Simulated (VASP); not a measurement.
# C3N4 (R3m) in VASP: further runs, part 2 of 2

VASP 6.6.1.

### 3 Relaxation of shape and atoms at fixed volume, PBEsol (9.23 Å³/atom)

This run uses another cell than the first one, of 9.23 Å³/atom.

Input file INCAR:

```
PREC = Accurate ; ENCUT = 600
EDIFF = 1E-6 ; ISMEAR = 0
SIGMA = 0.02 ; LREAL = F
LASPH = T ; NELM = 80
ALGO = Normal ; ISIF = 4
LWAVE = F ; LCHARG = F
GGA = PS ; IBRION = 2
NSW = 50 ; EDIFFG = -0.01
```

Input file KPOINTS:

```
Automatic mesh
0
Gamma
  6 6 6
```

Input file POSCAR:

```
C3N4
1.0
    2.3538335095      1.3589864104      3.3660492229
   -2.3538335095      1.3589864104      3.3660492229
    0.0000000000     -2.7179728207      3.3660492229
C N
3 4
Direct
    0.4903063008      0.4903063008      0.0188554247
    0.4903063008      0.0188554247      0.4903063008
    0.0188554247      0.4903063008      0.4903063008
    0.6604506603      0.1696988423      0.1696988423
    0.1696988423      0.1696988423      0.6604506603
    0.6656826288      0.6656826288      0.6656826288
    0.1696988423      0.6604506603      0.1696988423
```

Potentials or basis: VASP PAW PBE potentials, release 64 (C, N).

Run with:

```console
> cat potpaw_PBE.64/C/POTCAR potpaw_PBE.64/N/POTCAR > POTCAR
> mpirun -np 1 vasp_std > vasp.out
```

Run time: 2.2 min. Hardware: 1 thread of AMD EPYC 9R45 (Zen 5), shared host; peak memory 0.19 GiB.

It converged, with:

```
Free energy                  : -61.5881 eV
Energy gained by relaxing    : 8.3 meV/atom
Ionic steps                  : 7
Pressure after relaxing      : 0.0 GPa
Largest force after relaxing : 0.006 eV/Å
Band gap on the k mesh       : 1.19 eV
```

Forces on the atoms (eV/Å):
```
C    0.000  0.001  0.000
C    0.001  0.000  0.000
C   -0.001  0.000  0.000
N    0.005  0.003  0.001
N    0.000 -0.006  0.001
N    0.000  0.000 -0.003
N   -0.005  0.003  0.001
```

Stress tensor (GPa, compression positive):
```
 0.02  0.00  0.00
 0.00  0.02  0.00
 0.00  0.00 -0.06
```

The path:
```tsv
step	energy change (eV)	largest force (eV/Å)	pressure (GPa)	volume (Å³)
1	0.0000	0.6628	8.52	64.60
2	0.1001	1.8749	-6.88	64.60
3	-0.0380	0.3826	2.93	64.60
4	-0.0521	0.3775	-0.17	64.60
5	-0.0532	0.3067	0.48	64.60
6	-0.0544	0.2748	-0.43	64.60
7	-0.0579	0.0063	-0.01	64.60
```

Final structure:
```
CELL_PARAMETERS angstrom
2.37890 1.37346 3.29548
-2.37890 1.37346 3.29548
0.00000 -2.74692 3.29548
ATOMIC_POSITIONS crystal
C 0.49044 0.49044 0.01861
C 0.49044 0.01861 0.49044
C 0.01861 0.49044 0.49044
N 0.66060 0.16964 0.16964
N 0.16964 0.16964 0.66060
N 0.66563 0.66563 0.66563
N 0.16964 0.66060 0.16964
```

Levels at points of the mesh, in eV from the valence-band top:
| k point | band 12 | band 13 | band 14 | band 15 | band 16 | band 17 | band 18 | band 19 | band 20 |
| --- | --- | --- | --- | --- | --- | --- | --- | --- | --- |
| (0.00, 0.00, 0.00) | -4.08 | -4.08 | -3.04 | 0.00 | 0.00 | 1.19 | 1.19 | 4.15 | 6.37 |
| (0.50, 0.00, 0.00) | -4.57 | -4.42 | -3.15 | -2.54 | -0.46 | 2.50 | 3.59 | 6.02 | 6.55 |
| (0.50, 0.50, 0.00) | -4.45 | -3.49 | -3.14 | -2.13 | -0.48 | 2.05 | 3.88 | 6.61 | 6.87 |
| (0.50, 0.50, 0.50) | -3.51 | -3.51 | -2.58 | -0.04 | -0.04 | 1.70 | 1.70 | 6.20 | 6.80 |

Caveat: the PAW data sets were made with another functional, which shifts forces and pressure a little.

### 4 Relaxation of shape and atoms at fixed volume, PBEsol (9.80 Å³/atom)

This run uses another cell than the first one, of 9.80 Å³/atom.

Input file INCAR:

```
PREC     = Accurate       # precision mode
ENCUT    = 600            # plane-wave cutoff, eV
EDIFF    = 1E-6           # SCF threshold, eV
ISMEAR   = 0              # smearing method
SIGMA    = 0.02           # smearing width, eV
LREAL    = F              # projectors in reciprocal space
LASPH    = T              # aspherical terms in the spheres
NELM     = 60             # most SCF steps
ALGO     = Normal         # electronic algorithm
ISIF     = 4              # what is computed and relaxed
LWAVE    = F              # write WAVECAR
LCHARG   = F              # write CHGCAR
GGA      = PS             # functional
IBRION   = 2              # ionic algorithm
NSW      = 50             # ionic steps
EDIFFG   = -0.01          # ionic threshold
```

Input file KPOINTS:

```
regular mesh
0
Gamma
  6 6 6
```

POSCAR, as its differences from that of step 3:

```diff
@@ -2,5 +2,5 @@
 1.0
-    2.3538335095      1.3589864104      3.3660492229
-   -2.3538335095      1.3589864104      3.3660492229
-    0.0000000000     -2.7179728207      3.3660492229
+    2.4013985168      1.3864480801      3.4340685433
+   -2.4013985168      1.3864480801      3.4340685433
+    0.0000000000     -2.7728961602      3.4340685433
 C N
```

Run with:

```console
> cat potpaw_PBE.64/C/POTCAR potpaw_PBE.64/N/POTCAR > POTCAR
> mpirun -np 1 vasp_std > vasp.out
```

It took 2.1 min on 1 thread of AMD EPYC 9R45 (Zen 5), shared host; peak memory 0.19 GiB.

It converged, with:

```
Free energy                  : -61.5913 eV
Energy gained by relaxing    : 4.9 meV/atom
Ionic steps                  : 7
Pressure after relaxing      : -0.5 GPa
Largest force after relaxing : 0.004 eV/Å
Band gap on the k mesh       : 1.26 eV
```

Forces in eV/Å, atoms in the order of the input:
```
C    0.000 -0.001  0.000
C   -0.001  0.000  0.000
C    0.001  0.000  0.000
N    0.001  0.001 -0.001
N    0.000 -0.001 -0.001
N    0.000  0.000  0.004
N   -0.001  0.001 -0.001
```

The path:
```
step  energy change (eV)  largest force (eV/Å)  pressure (GPa)  volume (Å³)
   1              0.0000                0.4602           -6.63        68.60
   2              0.0316                1.3119            4.07        68.60
   3             -0.0228                0.2631           -2.54        68.60
   4             -0.0318                0.2805           -0.83        68.60
   5             -0.0321                0.2074           -1.06        68.60
   6             -0.0317                0.2204            0.02        68.60
   7             -0.0345                0.0041           -0.55        68.60
```

Final structure:
```
C N
1.0
     2.38047    1.37437    3.49471
    -2.38047    1.37437    3.49471
     0.00000   -2.74873    3.49471
C N
3 4
Direct
  0.49039 0.49039 0.01868
  0.49039 0.01868 0.49039
  0.01868 0.49039 0.49039
  0.66047 0.16967 0.16967
  0.16967 0.16967 0.66047
  0.66573 0.66573 0.66573
  0.16967 0.66047 0.16967
```

Levels at points of the mesh, in eV from the valence-band top:
| k point | band 12 | band 13 | band 14 | band 15 | band 16 | band 17 | band 18 | band 19 | band 20 |
| --- | --- | --- | --- | --- | --- | --- | --- | --- | --- |
| (0.00, 0.00, 0.00) | -3.98 | -3.98 | -2.96 | 0.00 | 0.00 | 1.26 | 1.26 | 3.83 | 6.32 |
| (0.50, 0.00, 0.00) | -4.42 | -4.41 | -3.14 | -2.49 | -0.46 | 2.43 | 3.62 | 5.83 | 6.57 |
| (0.50, 0.50, 0.00) | -4.43 | -3.64 | -3.13 | -2.19 | -0.48 | 2.13 | 3.84 | 6.54 | 6.79 |
| (0.50, 0.50, 0.50) | -3.59 | -3.59 | -2.64 | -0.03 | -0.03 | 1.66 | 1.66 | 6.14 | 6.75 |

Caveat: the PAW data sets were made with another functional, which shifts forces and pressure a little. A k mesh can miss the band edges.

### 5 Relaxation of shape and atoms at fixed volume, PBEsol (10.09 Å³/atom)

This run uses another cell than the first one, of 10.09 Å³/atom.

Input file INCAR:

```
ALGO = Normal ; EDIFF = 1E-6
EDIFFG = -0.01 ; ENCUT = 600
GGA = PS ; IBRION = 2
ISIF = 4 ; ISMEAR = 0
LASPH = T ; LCHARG = F
LREAL = F ; LWAVE = F
NELM = 100 ; NSW = 50
PREC = Accurate ; SIGMA = 0.02
```

Input file KPOINTS:

```
k-points
0
Gamma
  6 6 6
```

Input file POSCAR:

```
C3N4
1.0
    2.4014801737      1.3864952248      3.5338496236
   -2.4014801737      1.3864952248      3.5338496236
    0.0000000000     -2.7729904495      3.5338496236
C N
3 4
Direct
    0.4902803346      0.4902803346      0.0188847455
    0.4902803346      0.0188847455      0.4902803346
    0.0188847455      0.4902803346      0.4902803346
    0.6603705134      0.1697061268      0.1697061268
    0.1697061268      0.1697061268      0.6603705134
    0.6657708185      0.6657708185      0.6657708185
    0.1697061268      0.6603705134      0.1697061268
```

Run with:

```console
> cat potpaw_PBE.64/C/POTCAR potpaw_PBE.64/N/POTCAR > POTCAR
> mpirun -np 1 vasp_std > vasp.out
```

Wall time 2.1 min (1 thread of AMD EPYC 9R45 (Zen 5), shared host); peak memory 0.19 GiB.

It converged, with:

```
Free energy                  : -61.5880 eV
Energy gained by relaxing    : 4.7 meV/atom
Ionic steps                  : 7
Pressure after relaxing      : -0.6 GPa
Largest force after relaxing : 0.004 eV/Å
Band gap on the k mesh       : 1.29 eV
```

Forces in eV/Å, atoms in the order of the input:
```
C    0.000 -0.001  0.000
C   -0.001  0.001  0.000
C    0.001  0.001  0.000
N    0.001  0.001 -0.001
N    0.000 -0.001 -0.001
N    0.000  0.000  0.004
N   -0.001  0.001 -0.001
```

Step by step:
| step | energy change (eV) | largest force (eV/Å) | pressure (GPa) | volume (Å³) |
| --- | --- | --- | --- | --- |
| 1 | 0.0000 | 0.4481 | -6.46 | 70.60 |
| 2 | 0.0296 | 1.2762 | 3.69 | 70.60 |
| 3 | -0.0218 | 0.2589 | -2.56 | 70.60 |
| 4 | -0.0306 | 0.2740 | -0.91 | 70.60 |
| 5 | -0.0308 | 0.2049 | -1.13 | 70.60 |
| 6 | -0.0304 | 0.2174 | -0.08 | 70.60 |
| 7 | -0.0332 | 0.0045 | -0.63 | 70.60 |

Final structure:
```cif
data_structure
_symmetry_space_group_name_H-M 'P 1'
_symmetry_Int_Tables_number 1
_cell_length_a 4.5260
_cell_length_b 4.5260
_cell_length_c 4.5260
_cell_angle_alpha 63.475
_cell_angle_beta 63.475
_cell_angle_gamma 63.475
_cell_volume 70.60
loop_
_atom_site_label
_atom_site_type_symbol
_atom_site_fract_x
_atom_site_fract_y
_atom_site_fract_z
_atom_site_occupancy
C1 C 0.49037 0.49037 0.01870 1
C2 C 0.49037 0.01870 0.49037 1
C3 C 0.01870 0.49037 0.49037 1
N1 N 0.66041 0.16967 0.16967 1
N2 N 0.16967 0.16967 0.66041 1
N3 N 0.66581 0.66581 0.66581 1
N4 N 0.16967 0.66041 0.16967 1
```

Levels at points of the mesh, in eV from the valence-band top:
| k point | band 13 | band 14 | band 15 | band 16 | band 17 | band 18 | band 19 | band 20 |
| --- | --- | --- | --- | --- | --- | --- | --- | --- |
| (0.00, 0.00, 0.00) | -3.95 | -2.94 | 0.00 | 0.00 | 1.29 | 1.29 | 3.71 | 6.30 |
| (0.50, 0.00, 0.00) | -4.34 | -3.14 | -2.46 | -0.45 | 2.40 | 3.63 | 5.74 | 6.56 |
| (0.50, 0.50, 0.00) | -3.70 | -3.13 | -2.21 | -0.47 | 2.16 | 3.82 | 6.51 | 6.76 |
| (0.50, 0.50, 0.50) | -3.62 | -2.67 | -0.03 | -0.03 | 1.64 | 1.64 | 6.13 | 6.74 |

Caveat: the PAW data sets were made with another functional, which shifts forces and pressure a little.

### 6 Overview

```tsv
cell	gap on the mesh (eV)	pressure (GPa)	largest force (eV/Å)
relaxed from a = 4.249 Å, angles 67.2°, 7 atoms, atomic positions A	1.15	0.6	0.01
relaxed from a = 4.326 Å, angles 65.9°, 7 atoms, atomic positions B	1.19	0.0	0.01
relaxed from a = 4.414 Å, angles 65.9°, 7 atoms, atomic positions B	1.26	-0.5	-
relaxed from a = 4.492 Å, angles 64.6°, 7 atoms, atomic positions C	1.29	-0.6	-
```

Alike in all rows: task relaxation of shape and atoms at fixed volume; level PBEsol; potentials or basis VASP PAW PBE potentials, release 64 (C, N); no spin polarisation; k mesh 6 × 6 × 6; cutoff (eV) 600; smearing gaussian 0.02 eV.

Caveats: the PAW data sets were made with another functional, which shifts forces and pressure a little.

Absolute energies hang on the potentials; compare differences alone.
